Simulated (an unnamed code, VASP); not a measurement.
One calculation of Mo4SeS8, two programs

File INCAR:

```
SYSTEM = Mo4SeS8
PREC = Accurate ; ENCUT = 400
EDIFF = 1E-6 ; ISMEAR = 0
SIGMA = 0.05 ; LREAL = .FALSE.
LASPH = .TRUE. ; NELM = 200
ALGO = Normal ; ISIF = 2
LWAVE = .FALSE. ; LCHARG = .FALSE.
ISPIN = 2 ; MAGMOM = 0 0 0 0 0 0 0 0 0 0 0 0 2
LORBIT = 11 ; LMAXMIX = 4
LDIPOL = .TRUE. ; IDIPOL = 3
DIPOL = 0.5 0.5 0.290 ; GGA = PE
IVDW = 12 ; NBANDS = 71
GGA_COMPAT = .FALSE. ; NELMDL = -8
```

Contents of KPOINTS:

```
Automatic mesh
0
G
  6 6 1
  0 0 0
```

Contents of POSCAR:

```
Mo4SeS8
1.0
    6.3080736968      0.0000000000      0.0000000000
   -3.1540368484      5.4629520704      0.0000000000
    0.0000000000      0.0000000000     20.1349133952
Mo S Se
4 8 1
Direct
    0.0000000000      0.0000000000      0.2765076059
    0.0000000000      0.5000000000      0.2765076059
    0.5000000000      0.0000000000      0.2765076059
    0.5000000000      0.5000000000      0.2765076059
    0.1666666667      0.3333333333      0.3543553059
    0.1666666667      0.8333333333      0.3543553059
    0.6666666667      0.3333333333      0.3543553059
    0.6666666667      0.8333333333      0.3543553059
    0.1666666667      0.3333333333      0.1986599059
    0.1666666667      0.8333333333      0.1986599059
    0.6666666667      0.3333333333      0.1986599059
    0.6666666667      0.8333333333      0.1986599059
    0.1666666667      0.3333333333      0.4551752081
```

Input for the unnamed code:

```yaml
crystal:
  lattice:
    - [6.3080736968, 0.0, 0.0]
    - [-3.1540368484, 5.4629520704, 0.0]
    - [0.0, 0.0, 20.1349133952]
  atoms:
    - { symbol: Mo, position: [0.0, 0.0, 0.2765076059] }
    - { symbol: Mo, position: [0.0, 0.5, 0.2765076059] }
    - { symbol: Mo, position: [0.5, 0.0, 0.2765076059] }
    - { symbol: Mo, position: [0.5, 0.5, 0.2765076059] }
    - { symbol: S, position: [0.1666666667, 0.3333333333, 0.3543553059] }
    - { symbol: S, position: [0.1666666667, 0.8333333333, 0.3543553059] }
    - { symbol: S, position: [0.6666666667, 0.3333333333, 0.3543553059] }
    - { symbol: S, position: [0.6666666667, 0.8333333333, 0.3543553059] }
    - { symbol: S, position: [0.1666666667, 0.3333333333, 0.1986599059] }
    - { symbol: S, position: [0.1666666667, 0.8333333333, 0.1986599059] }
    - { symbol: S, position: [0.6666666667, 0.3333333333, 0.1986599059] }
    - { symbol: S, position: [0.6666666667, 0.8333333333, 0.1986599059] }
    - { symbol: Se, position: [0.1666666667, 0.3333333333, 0.4551752081], spin: 2.0 }
basis:
  ecutwfc: 420
kpoints:
  mp_grid: { grid: [6, 6, 1] }
hamiltonian:
  xc: pbe
  pseudopotentials: { kind: paw, paw: { folder: soft_1 } }
  dispersion: d3bj
scf:
  occupations: { method: gaussian, width: 0.05 }
output:
  forces: true
  eigenvalues: true
  populations: true
magnetization:
  spin_polarized: true
efield:
  axis: 3
  dipole_correction: true
  ramp_width: 0.04
```

Alike in both runs: task single point; functional PBE; dispersion D3(BJ); k mesh 6 × 6 × 1; occupations gaussian, width 0.05 eV; collinear spin.

```csv
,VASP,unnamed code
version,VASP 6.6.1,unnamed code
potentials or method,"VASP PAW PBE potentials, release 64 (Mo_sv, S, Se)","scalar-relativistic, plane waves, PAW"
plane-wave cutoff (eV),400,420
valence electrons in the cell,110,120
```

The unnamed code gave:

- gap on the k mesh at the Fermi level (eV): 1.33
- least direct gap on the mesh (eV): 1.33
- rms of the force components (eV/Å): 0.348
- net moment per atom (μB): 0.00

Q: Estimate VASP's values.

A: gap on the k mesh at the Fermi level (eV): 1.34; least direct gap on the mesh (eV): 1.34; rms of the force components (eV/Å): 0.353; net moment per atom (μB): 0.00.

Atom by atom the forces differ by 0.007 eV/Å (rms over components). VASP's potentials hold 110 valence electrons a cell and the unnamed code's 120, so a difference there can come from the potentials and not from the codes. The unnamed code's warnings: seeded moment not kept, stability check not made.

Run times:

- unnamed code: 65 s of wall time on 4 threads of an Arm Neoverse N1, started by `dft run input.yaml --threads 4 --pin off --max-ram 12288MiB --backend cpu --events-out ev --progress --plain --runs-dir out`.

Each run was timed once on a host shared with other jobs, which can slow it. A run may also have computed things that aren't shown. The unnamed code was a development build. These times show the scale of the cost.
